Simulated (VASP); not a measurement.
# SnO2 (P4_2/mnm) in VASP: single point with LDA

Aim: the single point of SnO2 with LDA.

Program: VASP 6.6.1. These are calculated values, not measurements. Logs are shortened: lines on timing, memory, paths and dates and some standing lists are left out, and cuts for length are marked.

## (1) The cell of the first run

Symmetry: P4_2/mnm, No. 136, tetragonal system. Conventional cell: a = 4.738 Å, b = 4.738 Å, c = 3.187 Å, α = 90.00°, β = 90.00°, γ = 90.00°. Within 2.7 Å of Sn (site symmetry mmm) lie 6 O at 2.05 to 2.06 Å. Within 2.7 Å of O (site symmetry m2m) lie 3 Sn at 2.05 to 2.06 Å and 1 O at 2.59 Å.

## (2) Single point, LDA

Input file INCAR:

```
SYSTEM = SnO2
ALGO = Normal
EDIFF = 1E-6
ENCUT = 600
GGA_COMPAT = .FALSE.
ISIF = 2
ISMEAR = 0
LASPH = .TRUE.
LCHARG = .TRUE.
LELF = .TRUE.
LREAL = .FALSE.
LVHAR = .TRUE.
LWAVE = .FALSE.
NBANDS = 35
NELM = 120
PREC = Accurate
SIGMA = 0.01
```

Input file KPOINTS:

```
k-points
0
G
  5 5 7
  0 0 0
```

Input file POSCAR:

```
SnO2
1.0
    4.7380000000      0.0000000000      0.0000000000
    0.0000000000      4.7380000000      0.0000000000
    0.0000000000      0.0000000000      3.1865000000
Sn O
2 4
Direct
    0.0000000000      0.0000000000      0.0000000000
    0.5000000000      0.5000000000      0.5000000000
    0.3071000000      0.3071000000      0.0000000000
    0.1929000000      0.8071000000      0.5000000000
    0.6929000000      0.6929000000      0.0000000000
    0.8071000000      0.1929000000      0.5000000000
```

Potentials or basis: VASP PAW LDA potentials, release 64 (Sn_d, O).

Started as:

```bash
cat potpaw_LDA.64/Sn_d/POTCAR potpaw_LDA.64/O/POTCAR > POTCAR
mpirun -np 1 vasp_std > vasp.out
```

OUTCAR:

```text
SYSTEM = SnO2
   EDIFF = 1E-6
   ENCUT = 600
   ISIF = 2
   ISMEAR = 0
   LASPH = .TRUE.
   LREAL = .FALSE.
   NELM = 120
   PREC = Accurate

 ion  position               nearest neighbor table
   1  0.000  0.000  0.000-   4 2.05   6 2.05   4 2.05   6 2.05   5 2.06   3 2.06   2 3.71   2 3.71
                             2 3.71   2 3.71   2 3.71   2 3.71   2 3.71   2 3.71
   2  0.500  0.500  0.500-   3 2.05   5 2.05   3 2.05   5 2.05   4 2.06   6 2.06   1 3.71   1 3.71
                             1 3.71   1 3.71   1 3.71   1 3.71   1 3.71   1 3.71
   3  0.307  0.307  0.000-   2 2.05   2 2.05   1 2.06
   4  0.193  0.807  0.500-   1 2.05   1 2.05   2 2.06
   5  0.693  0.693  0.000-   2 2.05   2 2.05   1 2.06
   6  0.807  0.193  0.500-   1 2.05   1 2.05   2 2.06

  LATTYP: Found a simple tetragonal cell.
 ALAT       =     4.7380000000
 C/A-ratio  =     0.6725411566

  Lattice vectors:

 A1 = (   4.7380000000,   0.0000000000,   0.0000000000)
 A2 = (   0.0000000000,   4.7380000000,   0.0000000000)
 A3 = (   0.0000000000,   0.0000000000,   3.1865000000)

Analysis of symmetry for initial positions (statically):
=====================================================================
 Subroutine PRICEL returns:
 Original cell was already a primitive cell.

 Routine SETGRP: Setting up the symmetry group for a
 simple tetragonal supercell.

 Subroutine GETGRP returns: Found 16 space group operations
 (whereof  8 operations were pure point group operations)
 out of a pool of 16 trial point group operations.

The static configuration has the point symmetry D_2h.
 The point group associated with its full space group is D_4h.

Analysis of symmetry for dynamics (positions and initial velocities):
=====================================================================
 Subroutine PRICEL returns:
 Original cell was already a primitive cell.

 Routine SETGRP: Setting up the symmetry group for a
 simple tetragonal supercell.

 Subroutine GETGRP returns: Found 16 space group operations
 (whereof  8 operations were pure point group operations)
 out of a pool of 16 trial point group operations.

The dynamic configuration has the point symmetry D_2h.
 The point group associated with its full space group is D_4h.

 Subroutine INISYM returns: Found 16 space group operations
 (whereof  8 operations are pure point group operations),
 and found     1 'primitive' translations

----------------------------------------------------------------------------------------

                                     Primitive cell

  volume of cell :      71.5326

[... 101 lines left out ...]
   ISIF   =      2    stress and relaxation
   ISYM   =      2    0-nonsym 1-usesym 2-fastsym
   POTIM  = 0.5000    time-step for ionic-motion
   TEBEG  =    0.0;   TEEND  =   0.0 temperature during run
   PSTRESS=    0.0 pullay stress
   NELECT =      52.0000    total number of electrons
   NUPDOWN=      -1.0000    fix difference up-down
   EMIN   =  10.00;   EMAX   =-10.00  energy-range for DOS
   EFERMI =   0.00;   METHOD = LEGACY
   ISMEAR =     0;   SIGMA  =   0.01  broadening in eV -4-tet -1-fermi 0-gaus
   EFERMI_NEDOS =   21; number of points for ismear=-14 and -15
   IALGO  =     38    algorithm
   IMIX   =      4    mixing-type and parameters
     AMIX     =   0.40;   BMIX     =  1.00
     AMIX_MAG =   1.60;   BMIX_MAG =  1.00
  volume/ion in A,a.u.               =      11.92        80.45
  Fermi-wavevector in a.u.,A,eV,Ry     =   1.472000  2.781677 29.480903  2.166785
  Thomas-Fermi vector in A             =   2.587068
   LORBIT       =      0    0 simple, 1 ext, 2 COOP (PROOUT), +10 PAW based schemes
   GGA     = CA    functional components
   LHFCALC =     F    Hartree Fock is set to
   AEXX    =    0.0000 exact exchange contribution
   IVDW    =     0    specifies the selected vdW correction
   LEPSILON=     F    determine dielectric tensor
   LRPA    =     F    only Hartree local field effects (RPA)
 non-spin polarized calculation
 Gauss-broadening in eV      SIGMA  =   0.01
  energy-cutoff  :      600.00
  volume of cell :       71.53
 maximum number of plane-waves:      2409
 NGX is ok and might be reduce to    40

 number of electron      52.0000000 magnetization

 Free energy of the ion-electron system (eV)
  ---------------------------------------------------
  ext. energy  EPLUGINS =         0.00000000
  ---------------------------------------------------
  free energy    TOTEN  =       -42.28844561 eV

  energy without entropy =      -42.28844561  energy(sigma->0) =      -42.28844561

 E-fermi :   5.9160     XC(G=0): -11.7991

 val. band max:        5.8633777749   @ k =   0.0000   0.0000   0.0000
 cond. band min:       7.0329857540   @ k =   0.0000   0.0000   0.0000
 fundamental gap:      1.1696079791
 Fermi energy:         5.9160130232

 k-point     1 :       0.0000    0.0000    0.0000
  band No.  band energies     occupation
      1     -15.1409      2.00000
      2     -14.3950      2.00000
      3     -14.1010      2.00000
      4     -14.0856      2.00000
      5     -14.0856      2.00000
      6     -13.9883      2.00000
[... 901 lines left out ...]
     34      17.0827      0.00000
     35      18.4695      0.00000

------------------------ aborting loop because EDIFF is reached ----------------------------------------

  FORCE on cell =-STRESS in cart. coord.  units (eV):
  Direction    XX          YY          ZZ          XY          YZ          ZX
  --------------------------------------------------------------------------------------
  -------------------------------------------------------------------------------------
  Total       -0.1785410     -0.1785410      0.5020246      0.0000000      0.0000000      0.0000000
  in kB       -3.9989358     -3.9989358     11.2442782      0.0000000      0.0000000      0.0000000
  external PRESSURE =       1.0821356 kB  Pullay stress =       0.0000000 kB

 VOLUME and BASIS-vectors are now :
 -----------------------------------------------------------------------------
  energy-cutoff  :      600.00
  volume of cell :       71.53
      direct lattice vectors                 reciprocal lattice vectors
     4.738000000  0.000000000  0.000000000     0.211059519  0.000000000  0.000000000
     0.000000000  4.738000000  0.000000000     0.000000000  0.211059519  0.000000000
     0.000000000  0.000000000  3.186500000     0.000000000  0.000000000  0.313823945

 POSITION                                       TOTAL-FORCE (eV/Angst)
 -----------------------------------------------------------------------------------
      0.00000      0.00000      0.00000         0.000000      0.000000     -0.000000
      2.36900      2.36900      1.59325         0.000000      0.000000     -0.000000
      1.45504      1.45504      0.00000        -0.127041     -0.127041      0.000000
      0.91396      3.82404      1.59325         0.127041     -0.127041     -0.000000
      3.28296      3.28296      0.00000         0.127041      0.127041     -0.000000
      3.82404      0.91396      1.59325        -0.127041      0.127041     -0.000000
 -----------------------------------------------------------------------------------
    total drift:                               -0.000000     -0.000000      0.000000

  FREE ENERGIE OF THE ION-ELECTRON SYSTEM (eV)
  ---------------------------------------------------
  free  energy   TOTEN  =       -42.2884456111 eV

  energy  without entropy=      -42.2884456111  energy(sigma->0) =      -42.28844561
```

OSZICAR:

```text
N       E                     dE             d eps       ncg     rms          rms(c)
DAV:   1     0.671240881823E+03    0.67124E+03   -0.27774E+04  1831   0.255E+03
DAV:   2     0.619551215934E+02   -0.60929E+03   -0.57439E+03  1784   0.650E+02
DAV:   3    -0.426334389558E+02   -0.10459E+03   -0.10231E+03  1800   0.219E+02
DAV:   4    -0.483025939849E+02   -0.56692E+01   -0.56233E+01  2108   0.544E+01
DAV:   5    -0.484469018393E+02   -0.14431E+00   -0.14403E+00  2031   0.921E+00    0.158E+01
DAV:   6    -0.423576946982E+02    0.60892E+01   -0.16909E+01  2718   0.644E+01    0.641E+00
DAV:   7    -0.423828613802E+02   -0.25167E-01   -0.19736E+00  1962   0.788E+00    0.320E+00
DAV:   8    -0.423029865003E+02    0.79875E-01   -0.21615E-01  2611   0.426E+00    0.722E-01
DAV:   9    -0.422883102656E+02    0.14676E-01   -0.32900E-02  2813   0.303E+00    0.129E-01
DAV:  10    -0.422884315484E+02   -0.12128E-03   -0.33782E-03  2154   0.469E-01    0.499E-02
DAV:  11    -0.422884452072E+02   -0.13659E-04   -0.13833E-04  2752   0.132E-01    0.224E-02
DAV:  12    -0.422884483553E+02   -0.31482E-05   -0.14483E-05  1975   0.259E-02    0.141E-02
DAV:  13    -0.422884455400E+02    0.28153E-05   -0.91524E-06  2141   0.435E-02    0.162E-03
DAV:  14    -0.422884456111E+02   -0.71049E-07   -0.78420E-07  1068   0.790E-03
   1 F= -.42288446E+02 E0= -.42288446E+02  d E =-.299496E-16
```

stdout:

```text
POSCAR found type information on POSCAR SnO
 POSCAR found :  2 types and       6 ions
 scaLAPACK will be used
 LDA part: xc-table for (Slater(with rela. corr.)+CA(PZ))
 , standard interpolation
 POSCAR, INCAR and KPOINTS ok, starting setup
 FFT: planning ... GRIDC
 FFT: planning ... GRID_SOFT
 FFT: planning ... GRID
 WAVECAR not read
 entering main loop
```

Run time: 66 s. Hardware: 1 thread of Intel Xeon (Emerald Rapids), shared host; peak memory 0.2 GiB.

What came out:

| Property | Result |
| --- | --- |
| Free energy | -42.2884 eV |
| Pressure | 0.1 GPa |
| Largest force | 0.180 eV/Å |
| Band gap on the k mesh | 1.17 eV |

Forces in eV/Å, atoms in the order of the input:
```
Sn   0.000  0.000  0.000
Sn   0.000  0.000  0.000
O   -0.127 -0.127  0.000
O    0.127 -0.127  0.000
O    0.127  0.127  0.000
O   -0.127  0.127  0.000
```

Levels at points of the mesh, in eV from the valence-band top:
| k point | band 23 | band 24 | band 25 | band 26 | band 27 | band 28 | band 29 | band 30 |
| --- | --- | --- | --- | --- | --- | --- | --- | --- |
| (0.00, 0.00, 0.00) | -1.26 | -0.81 | -0.81 | 0.00 | 1.17 | 5.92 | 6.09 | 6.09 |

Caveat: spin-orbit coupling is left out, which moves the levels of the heavy elements.
